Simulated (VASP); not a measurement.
# Zr3W4Se (Pm-3m) in VASP: a series of runs

Runs on Zr3W4Se. Level: PBE. Tasks: single point.

All numbers are computed with VASP 6.6.1; they aren't measurements. Logs are shortened: lines on timing, memory, paths and dates and some standing lists are left out, and cuts for length are marked.

### Step 1. The cell of the first run

It takes space group Pm-3m (No. 221, cubic). Conventional cell: a = 5.457 Å, b = 5.457 Å, c = 5.457 Å, α = 90.00°, β = 90.00°, γ = 90.00°. Zr (site symmetry 4/mmm) has 4 W at 2.73 Å and 2 Se at 2.73 Å within 3.6 Å. W (site symmetry 4/mmm) has 4 Zr at 2.73 Å and 2 W at 2.73 Å within 3.6 Å. Within 3.6 Å of W (site symmetry m-3m) lie 6 W at 2.73 Å. Within 3.6 Å of Se (site symmetry m-3m) lie 6 Zr at 2.73 Å.

The cell was generated, and may not be a known phase.

### Step 2. Single point, PBE

Contents of INCAR:

```
PREC     = Accurate       # precision mode
ENCUT    = 500            # plane-wave cutoff, eV
EDIFF    = 1E-6           # SCF threshold, eV
ISMEAR   = 0              # smearing method
SIGMA    = 0.2            # smearing width, eV
LREAL    = F              # projectors in reciprocal space
LASPH    = T              # aspherical terms in the spheres
NELM     = 120            # most SCF steps
ALGO     = Normal         # electronic algorithm
ISIF     = 2              # what is computed and relaxed
LWAVE    = F              # write WAVECAR
LCHARG   = F              # write CHGCAR
GGA      = PE             # functional
NBANDS   = 59             # bands
GGA_COMPAT= F
```

Contents of KPOINTS:

```
regular mesh
0
Gamma
  3 3 3
```

Contents of POSCAR:

```
Zr3W4Se
1.0
    5.4574924723      0.0000000000      0.0000000000
    0.0000000000      5.4574924723      0.0000000000
    0.0000000000      0.0000000000      5.4574924723
Zr W Se
3 4 1
Direct
    0.0000000000      0.5000000000      0.5000000000
    0.5000000000      0.0000000000      0.5000000000
    0.5000000000      0.5000000000      0.0000000000
    0.5000000000      0.0000000000      0.0000000000
    0.0000000000      0.5000000000      0.0000000000
    0.0000000000      0.0000000000      0.5000000000
    0.0000000000      0.0000000000      0.0000000000
    0.5000000000      0.5000000000      0.5000000000
```

Potentials or basis: VASP PAW PBE potentials, release 64 (Zr_sv, W_sv, Se).

Run with:

```bash
$ cat potpaw_PBE.64/Zr_sv/POTCAR potpaw_PBE.64/W_sv/POTCAR potpaw_PBE.64/Se/POTCAR > POTCAR
$ mpirun -np 1 vasp_std > vasp.out
```

OUTCAR:

```text
PREC = Accurate
   ENCUT = 500
   EDIFF = 1E-6
   ISMEAR = 0
   LREAL = F
   LASPH = T
   NELM = 120
   ISIF = 2
   GGA = PE

 ion  position               nearest neighbor table
   1  0.000  0.500  0.500-   5 2.73   6 2.73   8 2.73   5 2.73   6 2.73   8 2.73   3 3.86   2 3.86
                             2 3.86   2 3.86   3 3.86   3 3.86   3 3.86   2 3.86
   2  0.500  0.000  0.500-   4 2.73   6 2.73   8 2.73   4 2.73   8 2.73   6 2.73   3 3.86   1 3.86
                             3 3.86   1 3.86   3 3.86   1 3.86   3 3.86   1 3.86
   3  0.500  0.500  0.000-   4 2.73   5 2.73   8 2.73   8 2.73   4 2.73   5 2.73   2 3.86   2 3.86
                             2 3.86   1 3.86   2 3.86   1 3.86   1 3.86   1 3.86
   4  0.500  0.000  0.000-   2 2.73   3 2.73   7 2.73   2 2.73   3 2.73   7 2.73
   5  0.000  0.500  0.000-   1 2.73   3 2.73   7 2.73   1 2.73   7 2.73   3 2.73
   6  0.000  0.000  0.500-   1 2.73   2 2.73   7 2.73   7 2.73   1 2.73   2 2.73
   7  0.000  0.000  0.000-   4 2.73   5 2.73   6 2.73   6 2.73   5 2.73   4 2.73
   8  0.500  0.500  0.500-   1 2.73   2 2.73   3 2.73   3 2.73   2 2.73   1 2.73

  LATTYP: Found a simple cubic cell.
 ALAT       =     5.4574924723

  Lattice vectors:

 A1 = (   5.4574924723,   0.0000000000,   0.0000000000)
 A2 = (   0.0000000000,   5.4574924723,   0.0000000000)
 A3 = (   0.0000000000,   0.0000000000,   5.4574924723)

Analysis of symmetry for initial positions (statically):
=====================================================================
 Subroutine PRICEL returns:
 Original cell was already a primitive cell.

 Routine SETGRP: Setting up the symmetry group for a
 simple cubic supercell.

 Subroutine GETGRP returns: Found 48 space group operations
 (whereof 48 operations were pure point group operations)
 out of a pool of 48 trial point group operations.

The static configuration has the point symmetry O_h .

Analysis of symmetry for dynamics (positions and initial velocities):
=====================================================================
 Subroutine PRICEL returns:
 Original cell was already a primitive cell.

 Routine SETGRP: Setting up the symmetry group for a
 simple cubic supercell.

 Subroutine GETGRP returns: Found 48 space group operations
 (whereof 48 operations were pure point group operations)
 out of a pool of 48 trial point group operations.

The dynamic configuration has the point symmetry O_h .

 Subroutine INISYM returns: Found 48 space group operations
 (whereof 48 operations are pure point group operations),
 and found     1 'primitive' translations

----------------------------------------------------------------------------------------

                                     Primitive cell

  volume of cell :     162.5472

  direct lattice vectors                    reciprocal lattice vectors
     5.457492472  0.000000000  0.000000000     0.183234334  0.000000000  0.000000000
     0.000000000  5.457492472  0.000000000     0.000000000  0.183234334  0.000000000
     0.000000000  0.000000000  5.457492472     0.000000000  0.000000000  0.183234334

  length of vectors
     5.457492472  5.457492472  5.457492472     0.183234334  0.183234334  0.183234334

  position of ions in fractional coordinates (direct lattice)
     0.000000000  0.500000000  0.500000000
     0.500000000  0.000000000  0.500000000
     0.500000000  0.500000000  0.000000000
     0.500000000  0.000000000  0.000000000
     0.000000000  0.500000000  0.000000000
     0.000000000  0.000000000  0.500000000
     0.000000000  0.000000000  0.000000000
     0.500000000  0.500000000  0.500000000

  ion indices of the primitive-cell ions
   primitive index   ion index
                 1           1
                 2           2
                 3           3
                 4           4
                 5           5
                 6           6
                 7           7
                 8           8

----------------------------------------------------------------------------------------

 KPOINTS: regular mesh

Automatic generation of k-mesh.
 Grid dimensions read from file:
 generate k-points for:    3    3    3

 Generating k-lattice:

  Cartesian coordinates                     Fractional coordinates (reciprocal lattice)
     0.061078111  0.000000000  0.000000000     0.333333333  0.000000000  0.000000000
     0.000000000  0.061078111  0.000000000     0.000000000  0.333333333  0.000000000
     0.000000000  0.000000000  0.061078111     0.000000000  0.000000000  0.333333333

  Length of vectors
     0.061078111  0.061078111  0.061078111

  Shift w.r.t. Gamma in fractional coordinates (k-lattice)
     0.000000000  0.000000000  0.000000000

 Subroutine IBZKPT returns following result:
 ===========================================

 Found      4 irreducible k-points:

 Following reciprocal coordinates:
            Coordinates               Weight
  0.000000  0.000000  0.000000      1.000000
  0.333333  0.000000  0.000000      6.000000
  0.333333  0.333333  0.000000     12.000000
  0.333333  0.333333  0.333333      8.000000
   k-points           NKPTS =      4   k-points in BZ     NKDIM =      4   number of bands    NBANDS=     59
   number of dos      NEDOS =    301   number of ions     NIONS =      8
   total plane-waves  NPLWV =  64000
   dimension x,y,z NGX =    40 NGY =   40 NGZ =   40
   dimension x,y,z NGXF=    80 NGYF=   80 NGZF=   80
   ions per type =               3   4   1
   NGX,Y,Z   is equivalent  to a cutoff of  12.18, 12.18, 12.18 a.u.
   NGXF,Y,Z  is equivalent  to a cutoff of  24.37, 24.37, 24.37 a.u.
 SYSTEM =  unknown system
   PREC   = accura    normal or accurate (medium, high low for compatibility)
   ISTART =      0    job   : 0-new  1-cont  2-samecut
   ICHARG =      2    charge: 1-file 2-atom 10-const
   ISPIN  =      1    spin polarized calculation?
   LNONCOLLINEAR =      F non collinear calculations
   LSORBIT =      F    spin-orbit coupling
   LASPH  =      T    aspherical Exc in radial PAW
   ENCUT  =  500.0 eV  36.75 Ry    6.06 a.u.   9.95  9.95  9.95*2*pi/ulx,y,z
   NELM   =    120;   NELMIN=  2; NELMDL= -5     # of ELM steps
   EDIFF  = 0.1E-05   stopping-criterion for ELM
   LREAL  =      F    real-space projection
   EDIFFG = 0.1E-04   stopping-criterion for IOM
   NSW    =      0    number of steps for IOM
   IBRION =     -1    ionic relax: 0-MD 1-quasi-New 2-CG
   NFREE  =      0    steps in history (QN), initial steepest desc. (CG)
   ISIF   =      2    stress and relaxation
   ISYM   =      2    0-nonsym 1-usesym 2-fastsym
   POTIM  = 0.5000    time-step for ionic-motion
   TEBEG  =    0.0;   TEEND  =   0.0 temperature during run
   PSTRESS=    0.0 pullay stress
   NELECT =      98.0000    total number of electrons
   NUPDOWN=      -1.0000    fix difference up-down
   EMIN   =  10.00;   EMAX   =-10.00  energy-range for DOS
   EFERMI =   0.00;   METHOD = LEGACY
   ISMEAR =     0;   SIGMA  =   0.20  broadening in eV -4-tet -1-fermi 0-gaus
   EFERMI_NEDOS =   21; number of points for ismear=-14 and -15
   IALGO  =     38    algorithm
   IMIX   =      4    mixing-type and parameters
     AMIX     =   0.40;   BMIX     =  1.00
     AMIX_MAG =   1.60;   BMIX_MAG =  1.00
  volume/ion in A,a.u.               =      20.32       137.12
  Fermi-wavevector in a.u.,A,eV,Ry     =   1.383005  2.613500 26.023897  1.912702
  Thomas-Fermi vector in A             =   2.507643
   LORBIT       =      0    0 simple, 1 ext, 2 COOP (PROOUT), +10 PAW based schemes
   GGA     = PE    functional components
   LHFCALC =     F    Hartree Fock is set to
   AEXX    =    0.0000 exact exchange contribution
   IVDW    =     0    specifies the selected vdW correction
   LEPSILON=     F    determine dielectric tensor
   LRPA    =     F    only Hartree local field effects (RPA)
 non-spin polarized calculation
 Gauss-broadening in eV      SIGMA  =   0.20
  energy-cutoff  :      500.00
  volume of cell :      162.55
 maximum number of plane-waves:      4139
 NGX is ok and might be reduce to    40

 number of electron      98.0000022 magnetization

 Free energy of the ion-electron system (eV)
  ---------------------------------------------------
  ext. energy  EPLUGINS =         0.00000000
  ---------------------------------------------------
  free energy    TOTEN  =       -75.84547636 eV

  energy without entropy =      -75.65004743  energy(sigma->0) =      -75.74776190

 E-fermi :   8.2474     XC(G=0): -11.7126

 val. band max:        8.2047444389   @ k =   0.3333   0.3333   0.0000
 cond. band min:       8.2972916221   @ k =   0.3333   0.3333   0.0000
 fundamental gap:      0.0925471832
 Fermi energy:         8.2473971482

 k-point     1 :       0.0000    0.0000    0.0000
  band No.  band energies     occupation
      1     -65.2340      2.00000
      2     -64.8601      2.00000
      3     -64.8601      2.00000
      4     -64.8537      2.00000
      5     -39.9001      2.00000
      6     -39.8868      2.00000
[... 51 lines left out ...]
     58      10.7795      0.00000
     59      11.9778      0.00000

 k-point     2 :       0.3333    0.0000    0.0000
  band No.  band energies     occupation
      1     -65.2322      2.00000
      2     -64.8605      2.00000
      3     -64.8601      2.00000
      4     -64.8553      2.00000
      5     -39.8992      2.00000
      6     -39.8900      2.00000
[... 51 lines left out ...]
     58      11.2060      0.00000
     59      11.5280      0.00000

 k-point     3 :       0.3333    0.3333    0.0000
  band No.  band energies     occupation
      1     -65.2304      2.00000
      2     -64.8605      2.00000
      3     -64.8604      2.00000
      4     -64.8570      2.00000
      5     -39.8984      2.00000
      6     -39.8925      2.00000
[... 51 lines left out ...]
     58      10.9747      0.00000
     59      11.0470      0.00000

 k-point     4 :       0.3333    0.3333    0.3333
  band No.  band energies     occupation
      1     -65.2285      2.00000
      2     -64.8605      2.00000
      3     -64.8605      2.00000
      4     -64.8589      2.00000
      5     -39.8981      2.00000
      6     -39.8947      2.00000
[... 51 lines left out ...]
     58      10.6210      0.00000
     59      10.6211      0.00000

------------------------ aborting loop because EDIFF is reached ----------------------------------------

  FORCE on cell =-STRESS in cart. coord.  units (eV):
  Direction    XX          YY          ZZ          XY          YZ          ZX
  --------------------------------------------------------------------------------------
  -------------------------------------------------------------------------------------
  Total        0.0376976      0.0376976      0.0376976      0.0000000      0.0000000      0.0000000
  in kB        0.3715732      0.3715732      0.3715732      0.0000000      0.0000000      0.0000000
  external PRESSURE =       0.3715732 kB  Pullay stress =       0.0000000 kB

 VOLUME and BASIS-vectors are now :
 -----------------------------------------------------------------------------
  energy-cutoff  :      500.00
  volume of cell :      162.55
      direct lattice vectors                 reciprocal lattice vectors
     5.457492472  0.000000000  0.000000000     0.183234334  0.000000000  0.000000000
     0.000000000  5.457492472  0.000000000     0.000000000  0.183234334  0.000000000
     0.000000000  0.000000000  5.457492472     0.000000000  0.000000000  0.183234334

 POSITION                                       TOTAL-FORCE (eV/Angst)
 -----------------------------------------------------------------------------------
      0.00000      2.72875      2.72875         0.000000      0.000000      0.000000
      2.72875      0.00000      2.72875         0.000000      0.000000      0.000000
      2.72875      2.72875      0.00000         0.000000      0.000000      0.000000
      2.72875      0.00000      0.00000         0.000000      0.000000      0.000000
      0.00000      2.72875      0.00000         0.000000      0.000000      0.000000
      0.00000      0.00000      2.72875         0.000000      0.000000      0.000000
      0.00000      0.00000      0.00000         0.000000      0.000000      0.000000
      2.72875      2.72875      2.72875         0.000000      0.000000      0.000000
 -----------------------------------------------------------------------------------
    total drift:                                0.000000      0.000000     -0.000000

  FREE ENERGIE OF THE ION-ELECTRON SYSTEM (eV)
  ---------------------------------------------------
  free  energy   TOTEN  =       -75.8454763608 eV

  energy  without entropy=      -75.6500474321  energy(sigma->0) =      -75.74776190
```

Wall time 57 s (1 thread of Intel Xeon 8481C, shared host); peak memory 0.25 GiB.

Results:

| Item | Value |
| --- | --- |
| Free energy | -75.8455 eV |
| Pressure | 0.0 GPa |
| Band gap on the k mesh | zero (bands 49 and 50 overlap by 1.69 eV) |

Caveat: the k points lie up to 0.38 Å⁻¹ apart, too coarse for converged energies and pressures of a metal; spin-orbit coupling is left out, which moves the levels of the heavy elements.

### Step 3. Single point, PBE

Contents of INCAR:

```
PREC = Accurate
ENCUT = 500
EDIFF = 1E-6
ISMEAR = 0
SIGMA = 0.2
LREAL = F
LASPH = T
NELM = 120
ALGO = Normal
ISIF = 2
LWAVE = F
LCHARG = T
GGA = PE
LELF = T
LVHAR = T
NBANDS = 59
GGA_COMPAT = F
```

Contents of KPOINTS:

```
Automatic mesh
0
Gamma
  3 3 3
```

Contents of POSCAR:

```
Zr3W4Se
1.0
    5.4555880967      0.0000000000      0.0000000000
    0.0000000000      5.4555880967      0.0000000000
    0.0000000000      0.0000000000      5.4555880967
Zr W Se
3 4 1
Direct
    0.5000000000      0.0000000000      0.0000000000
    0.0000000000      0.5000000000      0.0000000000
    0.0000000000      0.0000000000      0.5000000000
    0.0000000000      0.5000000000      0.5000000000
    0.5000000000      0.0000000000      0.5000000000
    0.5000000000      0.5000000000      0.0000000000
    0.5000000000      0.5000000000      0.5000000000
    0.0000000000      0.0000000000      0.0000000000
```

Potentials or basis: VASP PAW PBE potentials, release 64 (Zr_sv, W_sv, Se).

Run with:

```bash
$ cat potpaw_PBE.64/Zr_sv/POTCAR potpaw_PBE.64/W_sv/POTCAR potpaw_PBE.64/Se/POTCAR > POTCAR
$ mpirun -np 1 vasp_std > vasp.out
```

It took 57 s on 1 thread of Intel Xeon 8481C, shared host; peak memory 0.25 GiB.

The run converged. Its results:

```yaml
Free_energy: -75.8452 eV
Pressure: 0.2 GPa
Band_gap_on_the_k_mesh: zero (bands 49 and 50 overlap by 1.69 eV)
```

Levels at points of the mesh, in eV from the Fermi level:
```tsv
k point	band 47	band 48	band 49	band 50	band 51	band 52
(0.00, 0.00, 0.00)	-1.54	1.59	1.59	1.59	1.77	1.77
```

Caveat: the k points lie up to 0.38 Å⁻¹ apart, too coarse for converged energies and pressures of a metal; spin-orbit coupling is left out, which moves the levels of the heavy elements.

(Part 1 of 2 ends here.)

The gap in the log of VASP goes by the Fermi energy; the results here count the filled bands.